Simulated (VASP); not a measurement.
Write the native input for VASP 6.6.1 that does the following.

```
Task                   : single point
Functional             : LDA
Potentials or basis    : VASP PAW LDA potentials, release 64 (Cu, In_d)
Cutoff                 : 600 eV
k mesh                 : 5 × 5 × 5
Occupations            : fermi-dirac, width 0.1 eV
Spin                   : no spin polarisation
Dipole correction      : no
Further INCAR settings : ALGO = Normal; EDIFF = 1e-06; NBANDS = 33
```

The structure of In3Cu lies in POSCAR:

```
In3Cu
1.0
    4.9386522633      0.0000000000      0.0000000000
    0.0000000000      4.9386522633      0.0000000000
    0.0000000000      0.0000000000      4.9386522633
Cu In
1 3
Direct
    0.0000000000      0.0000000000      0.0000000000
    0.5000000000      0.0000000000      0.0000000000
    0.0000000000      0.0000000000      0.5000000000
    0.0000000000      0.5000000000      0.0000000000
```

These files were run (other wordings do the same):

INCAR

```
PREC = Accurate
ENCUT = 600
EDIFF = 1E-6
ISMEAR = -1
SIGMA = 0.1
LREAL = False
LASPH = True
NELM = 120
ALGO = Normal
ISIF = 2
LWAVE = False
LCHARG = True
GGA = CA
LELF = True
LVHAR = True
NBANDS = 33
GGA_COMPAT = False
```

KPOINTS

```
Automatic mesh
0
Gamma
  5 5 5
```

Potentials or basis: VASP PAW LDA potentials, release 64 (Cu, In_d).

Run with:

```sh
$ cat potpaw_LDA.64/Cu/POTCAR potpaw_LDA.64/In_d/POTCAR > POTCAR
$ mpirun -np 1 vasp_std > vasp.out
```

It gave:

The pressure is 0.1 GPa and the band gap on the k mesh is zero (bands 25 and 26 overlap by 2.54 eV).

Caveat: spin-orbit coupling is left out, which moves the levels of the heavy elements.

Wall time 60 s on 1 thread of Intel Xeon 8481C, with other jobs on the host, peak memory 0.22 GiB.
